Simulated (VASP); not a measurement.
Write the native input for VASP 6.6.1 that does the following.

| Property | Result |
| --- | --- |
| Task | single point |
| Functional | PBEsol |
| Dispersion | D3(BJ) |
| Potentials or basis | VASP PAW PBE potentials, release 64 (Sn_d) |
| Cutoff | 520 eV |
| k mesh | 20 × 20 × 20 |
| Occupations | gaussian, width 0.15 eV |
| Spin | no spin polarisation |
| Dipole correction | no |
| Further INCAR settings | ALGO = Fast; EDIFF = 1e-06; NBANDS = 13 |

The structure of Sn lies in POSCAR:

```
Sn
1.0
   -1.8646621200      1.9175907600      2.1512746400
    1.8646621200     -1.9175907600      2.1512746400
    1.8646621200      1.9175907600     -2.1512746400
Sn
1
Direct
    0.0000000000      0.0000000000      0.0000000000
```

This cell differs from its parent crystal: strain +0.080 along x and y, -0.080 along z.

These files were run (other wordings do the same):

INCAR

```
  ALGO = Fast
  EDIFF = 1E-6
  ENCUT = 520
  GGA = PS
  ISIF = 2
  ISMEAR = 0
  IVDW = 12
  LASPH = T
  LCHARG = F
  LREAL = F
  LWAVE = F
  NBANDS = 13
  NELM = 100
  PREC = Accurate
  SIGMA = 0.15
```

KPOINTS

```
k-points
0
Gamma
  20 20 20
```

Potentials or basis: VASP PAW PBE potentials, release 64 (Sn_d).

Launch:

```console
$ cat potpaw_PBE.64/Sn_d/POTCAR > POTCAR
$ mpirun -np 1 vasp_std > vasp.out
```

It gave:

| Quantity | Value |
| --- | --- |
| Pressure | -7.6 GPa |
| Band gap on the k mesh | zero (bands 7 and 8 overlap by 8.50 eV) |
| Dispersion energy per atom | -0.342 eV |

Caveat: the cell differs from its parent crystal (strain +0.080 along x and y, -0.080 along z); the cell stands under tension; the PAW data sets were made with another functional, which shifts forces and pressure a little; spin-orbit coupling is left out, which moves the levels of the heavy elements.

It took 8.1 min on 1 thread of Intel(R) Xeon(R) Platinum 8488C (Sapphire Rapids), on a shared host, peak memory 0.51 GiB.
